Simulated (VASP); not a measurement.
# MgSe (F-43m) in VASP: notebook

Runs on MgSe. Level: LDA. Tasks: single point.

Everything below comes from runs of VASP 6.6.1. Logs are shortened: lines on timing, memory, paths and dates and some standing lists are left out, and cuts for length are marked.

## (1) The cell of the first run

Symmetry: F-43m, No. 216, cubic system. The conventional cell has a = 5.938 Å, b = 5.938 Å, c = 5.938 Å, α = 90.00°, β = 90.00°, γ = 90.00°. Within 3.4 Å of Mg (site symmetry -43m) lie 4 Se at 2.57 Å. Se (site symmetry -43m) has 4 Mg at 2.57 Å within 3.4 Å.

## (2) Single point, LDA

File INCAR:

```
SYSTEM = MgSe
PREC = Accurate
ENCUT = 600
EDIFF = 1E-6
ISMEAR = 0
SIGMA = 0.05
LREAL = .False.
LASPH = .True.
NELM = 120
ALGO = Normal
ISIF = 2
LWAVE = .False.
LCHARG = .False.
GGA = CA
NBANDS = 11
GGA_COMPAT = .False.
```

File KPOINTS:

```
Automatic mesh
0
Gamma
  8 8 8
  0 0 0
```

File POSCAR:

```
MgSe
1.0
    0.0000000000      2.9689276942      2.9689276942
    2.9689276942      0.0000000000      2.9689276942
    2.9689276942      2.9689276942      0.0000000000
Mg Se
1 1
Direct
    0.0000000000      0.0000000000      0.0000000000
    0.2500000000      0.2500000000      0.2500000000
```

Potentials or basis: VASP PAW LDA potentials, release 64 (Mg, Se).

Started as:

```sh
cat potpaw_LDA.64/Mg/POTCAR potpaw_LDA.64/Se/POTCAR > POTCAR
mpirun -np 1 vasp_std > vasp.out
```

OUTCAR:

```text
SYSTEM = MgSe
   PREC = Accurate
   ENCUT = 600
   EDIFF = 1E-6
   ISMEAR = 0
   LREAL = .False.
   LASPH = .True.
   NELM = 120
   ISIF = 2
   GGA = CA

 ion  position               nearest neighbor table
   1  0.000  0.000  0.000-   2 2.57   2 2.57   2 2.57   2 2.57
   2  0.250  0.250  0.250-   1 2.57   1 2.57   1 2.57   1 2.57

  LATTYP: Found a face centered cubic cell.
 ALAT       =     5.9378553884

  Lattice vectors:

 A1 = (   0.0000000000,   2.9689276942,   2.9689276942)
 A2 = (   2.9689276942,   0.0000000000,   2.9689276942)
 A3 = (   2.9689276942,   2.9689276942,   0.0000000000)

Analysis of symmetry for initial positions (statically):
=====================================================================
 Subroutine PRICEL returns:
 Original cell was already a primitive cell.

 Routine SETGRP: Setting up the symmetry group for a
 face centered cubic supercell.

 Subroutine GETGRP returns: Found 24 space group operations
 (whereof 24 operations were pure point group operations)
 out of a pool of 48 trial point group operations.

The static configuration has the point symmetry T_d .

Analysis of symmetry for dynamics (positions and initial velocities):
=====================================================================
 Subroutine PRICEL returns:
 Original cell was already a primitive cell.

 Routine SETGRP: Setting up the symmetry group for a
 face centered cubic supercell.

 Subroutine GETGRP returns: Found 24 space group operations
 (whereof 24 operations were pure point group operations)
 out of a pool of 48 trial point group operations.

The dynamic configuration has the point symmetry T_d .

 Subroutine INISYM returns: Found 24 space group operations
 (whereof 24 operations are pure point group operations),
 and found     1 'primitive' translations

----------------------------------------------------------------------------------------

                                     Primitive cell

  volume of cell :      52.3394

  direct lattice vectors                    reciprocal lattice vectors
     0.000000000  2.968927694  2.968927694    -0.168410972  0.168410972  0.168410972
     2.968927694  0.000000000  2.968927694     0.168410972 -0.168410972  0.168410972
     2.968927694  2.968927694  0.000000000     0.168410972  0.168410972 -0.168410972

  length of vectors
     4.198697811  4.198697811  4.198697811     0.291696361  0.291696361  0.291696361

  position of ions in fractional coordinates (direct lattice)
     0.000000000  0.000000000  0.000000000
     0.250000000  0.250000000  0.250000000

  ion indices of the primitive-cell ions
   primitive index   ion index
                 1           1
[... 79 lines left out ...]
   ISIF   =      2    stress and relaxation
   ISYM   =      2    0-nonsym 1-usesym 2-fastsym
   POTIM  = 0.5000    time-step for ionic-motion
   TEBEG  =    0.0;   TEEND  =   0.0 temperature during run
   PSTRESS=    0.0 pullay stress
   NELECT =       8.0000    total number of electrons
   NUPDOWN=      -1.0000    fix difference up-down
   EMIN   =  10.00;   EMAX   =-10.00  energy-range for DOS
   EFERMI =   0.00;   METHOD = LEGACY
   ISMEAR =     0;   SIGMA  =   0.05  broadening in eV -4-tet -1-fermi 0-gaus
   EFERMI_NEDOS =   21; number of points for ismear=-14 and -15
   IALGO  =     38    algorithm
   IMIX   =      4    mixing-type and parameters
     AMIX     =   0.40;   BMIX     =  1.00
     AMIX_MAG =   1.60;   BMIX_MAG =  1.00
  volume/ion in A,a.u.               =      26.17       176.60
  Fermi-wavevector in a.u.,A,eV,Ry     =   0.875310  1.654096 10.424342  0.766168
  Thomas-Fermi vector in A             =   1.994963
   LORBIT       =      0    0 simple, 1 ext, 2 COOP (PROOUT), +10 PAW based schemes
   GGA     = CA    functional components
   LHFCALC =     F    Hartree Fock is set to
   AEXX    =    0.0000 exact exchange contribution
   IVDW    =     0    specifies the selected vdW correction
   LEPSILON=     F    determine dielectric tensor
   LRPA    =     F    only Hartree local field effects (RPA)
 non-spin polarized calculation
 Gauss-broadening in eV      SIGMA  =   0.05
  energy-cutoff  :      600.00
  volume of cell :       52.34
 maximum number of plane-waves:      1807
 NGX is ok and might be reduce to    36
   NGX = 17   NGY = 17   NGZ = 17

 number of electron       8.0000000 magnetization

 Free energy of the ion-electron system (eV)
  ---------------------------------------------------
  ext. energy  EPLUGINS =         0.00000000
  ---------------------------------------------------
  free energy    TOTEN  =        -8.46017556 eV

  energy without entropy =       -8.46017556  energy(sigma->0) =       -8.46017556

 E-fermi :   0.8345     XC(G=0):  -8.5337

 val. band max:        0.5971474015   @ k =   0.0000   0.0000   0.0000
 cond. band min:       3.0160416030   @ k =   0.0000   0.0000   0.0000
 fundamental gap:      2.4188942016
 Fermi energy:         0.8344578051

 k-point     1 :       0.0000    0.0000    0.0000
  band No.  band energies     occupation
      1     -11.0610      2.00000
      2       0.5971      2.00000
      3       0.5971      2.00000
      4       0.5971      2.00000
      5       3.0160      0.00000
      6       7.5927      0.00000
      7       7.5927      0.00000
      8       7.5927      0.00000
      9      10.8480      0.00000
     10      10.8480      0.00000
     11      11.9991      0.00000
[... 309 lines left out ...]
 k-point    24 :      -0.3750    0.2500    0.1250
  band No.  band energies     occupation
      1     -10.4029      2.00000
      2      -2.3479      2.00000
      3      -0.8302      2.00000
      4      -0.1259      2.00000
      5       5.8732      0.00000
      6       6.2691      0.00000
      7       8.5615      0.00000
      8       8.8122      0.00000
      9      10.7038      0.00000
     10      12.3594      0.00000
     11      13.9049      0.00000

 [... further k-points ...]
[... 5 lines left out ...]
  --------------------------------------------------------------------------------------
  -------------------------------------------------------------------------------------
  Total       -0.5712948     -0.5712948     -0.5712948      0.0000000      0.0000000     -0.0000000
  in kB      -17.4880757    -17.4880757    -17.4880757      0.0000000      0.0000000     -0.0000000
  external PRESSURE =     -17.4880757 kB  Pullay stress =       0.0000000 kB

 VOLUME and BASIS-vectors are now :
 -----------------------------------------------------------------------------
  energy-cutoff  :      600.00
  volume of cell :       52.34
      direct lattice vectors                 reciprocal lattice vectors
     0.000000000  2.968927694  2.968927694    -0.168410972  0.168410972  0.168410972
     2.968927694  0.000000000  2.968927694     0.168410972 -0.168410972  0.168410972
     2.968927694  2.968927694  0.000000000     0.168410972  0.168410972 -0.168410972

 POSITION                                       TOTAL-FORCE (eV/Angst)
 -----------------------------------------------------------------------------------
      0.00000      0.00000      0.00000         0.000000     -0.000000     -0.000000
      1.48446      1.48446      1.48446        -0.000000      0.000000      0.000000
 -----------------------------------------------------------------------------------
    total drift:                                0.000000      0.000000      0.000000

  FREE ENERGIE OF THE ION-ELECTRON SYSTEM (eV)
  ---------------------------------------------------
  free  energy   TOTEN  =        -8.4601755560 eV

  energy  without entropy=       -8.4601755560  energy(sigma->0) =       -8.46017556
```

Run time: 38 s. Hardware: 1 thread of Intel Xeon 8259CL, shared host; peak memory 0.18 GiB.

What came out:

- Free energy: -8.4602 eV
- Pressure: -1.7 GPa
- Band gap on the k mesh: 2.42 eV, direct

Levels at points of the mesh, in eV from the valence-band top:
```csv
k point,band 2,band 3,band 4,band 5,band 6,band 7
"(0.00, 0.00, 0.00)",0.00,0.00,0.00,2.42,7.00,7.00
"(0.50, 0.00, 0.00)",-3.28,-0.37,-0.37,4.04,6.81,6.81
"(0.50, 0.50, 0.00)",-3.00,-1.13,-1.13,3.26,4.73,10.52
```

## (3) Single point, LDA

File INCAR:

```
PREC = Accurate
ENCUT = 600
EDIFF = 1E-6
ISMEAR = 0
SIGMA = 0.05
LREAL = F
LASPH = T
NELM = 120
ALGO = Normal
ISIF = 2
LWAVE = F
LCHARG = T
GGA = CA
LELF = T
LVHAR = T
NBANDS = 11
GGA_COMPAT = F
```

File KPOINTS:

```
regular mesh
0
Gamma
  10 10 10
```

POSCAR is that of step 2.

Potentials or basis: VASP PAW LDA potentials, release 64 (Mg, Se).

Started as:

```sh
cat potpaw_LDA.64/Mg/POTCAR potpaw_LDA.64/Se/POTCAR > POTCAR
mpirun -np 1 vasp_std > vasp.out
```

OUTCAR:

```text
PREC = Accurate
   ENCUT = 600
   EDIFF = 1E-6
   ISMEAR = 0
   LREAL = F
   LASPH = T
   NELM = 120
   ISIF = 2
   GGA = CA

 ion  position               nearest neighbor table
   1  0.000  0.000  0.000-   2 2.57   2 2.57   2 2.57   2 2.57
   2  0.250  0.250  0.250-   1 2.57   1 2.57   1 2.57   1 2.57

  LATTYP: Found a face centered cubic cell.
 ALAT       =     5.9378553884

  Lattice vectors:

 A1 = (   0.0000000000,   2.9689276942,   2.9689276942)
 A2 = (   2.9689276942,   0.0000000000,   2.9689276942)
 A3 = (   2.9689276942,   2.9689276942,   0.0000000000)

Analysis of symmetry for initial positions (statically):
=====================================================================
 Subroutine PRICEL returns:
 Original cell was already a primitive cell.

 Routine SETGRP: Setting up the symmetry group for a
 face centered cubic supercell.

 Subroutine GETGRP returns: Found 24 space group operations
 (whereof 24 operations were pure point group operations)
 out of a pool of 48 trial point group operations.

The static configuration has the point symmetry T_d .

Analysis of symmetry for dynamics (positions and initial velocities):
[... 166 lines left out ...]

 k-point     1 :       0.0000    0.0000    0.0000
  band No.  band energies     occupation
      1     -11.0611      2.00000
      2       0.5970      2.00000
      3       0.5970      2.00000
      4       0.5970      2.00000
      5       3.0160      0.00000
      6       7.5926      0.00000
      7       7.5926      0.00000
      8       7.5926      0.00000
      9      10.8479      0.00000
     10      10.8479      0.00000
     11      11.9991      0.00000
[... 309 lines left out ...]
 k-point    24 :       0.4000    0.3000    0.0000
  band No.  band energies     occupation
      1     -10.4738      2.00000
      2      -2.0273      2.00000
      3      -0.4684      2.00000
      4      -0.3069      2.00000
      5       4.6384      0.00000
      6       5.8918      0.00000
      7       8.7909      0.00000
      8       9.9624      0.00000
      9      10.7808      0.00000
     10      13.1203      0.00000
     11      14.5082      0.00000

 [... further k-points ...]
[... 5 lines left out ...]
  --------------------------------------------------------------------------------------
  -------------------------------------------------------------------------------------
  Total       -0.5713304     -0.5713304     -0.5713304      0.0000000      0.0000000     -0.0000000
  in kB      -17.4891631    -17.4891631    -17.4891631      0.0000000      0.0000000     -0.0000000
  external PRESSURE =     -17.4891631 kB  Pullay stress =       0.0000000 kB

 VOLUME and BASIS-vectors are now :
 -----------------------------------------------------------------------------
  energy-cutoff  :      600.00
  volume of cell :       52.34
      direct lattice vectors                 reciprocal lattice vectors
     0.000000000  2.968927694  2.968927694    -0.168410972  0.168410972  0.168410972
     2.968927694  0.000000000  2.968927694     0.168410972 -0.168410972  0.168410972
     2.968927694  2.968927694  0.000000000     0.168410972  0.168410972 -0.168410972

 POSITION                                       TOTAL-FORCE (eV/Angst)
 -----------------------------------------------------------------------------------
      0.00000      0.00000      0.00000         0.000000     -0.000000     -0.000000
      1.48446      1.48446      1.48446        -0.000000      0.000000      0.000000
 -----------------------------------------------------------------------------------
    total drift:                                0.000000      0.000000      0.000000

  FREE ENERGIE OF THE ION-ELECTRON SYSTEM (eV)
  ---------------------------------------------------
  free  energy   TOTEN  =        -8.4602567419 eV

  energy  without entropy=       -8.4602567419  energy(sigma->0) =       -8.46025674
```

stdout:

```text
POSCAR found type information on POSCAR MgSe
 POSCAR found :  2 types and       2 ions
 scaLAPACK will be used
 LDA part: xc-table for (Slater(with rela. corr.)+CA(PZ))
 , standard interpolation
 POSCAR, INCAR and KPOINTS ok, starting setup
 FFT: planning ... GRIDC
 FFT: planning ... GRID_SOFT
 FFT: planning ... GRID
 WAVECAR not read
 entering main loop
```

Run time: 58 s. Hardware: 1 thread of Intel Xeon 8259CL, shared host; peak memory 0.19 GiB.

Results:

```
Free energy            : -8.4603 eV
Pressure               : -1.7 GPa
Band gap on the k mesh : 2.42 eV, direct
```
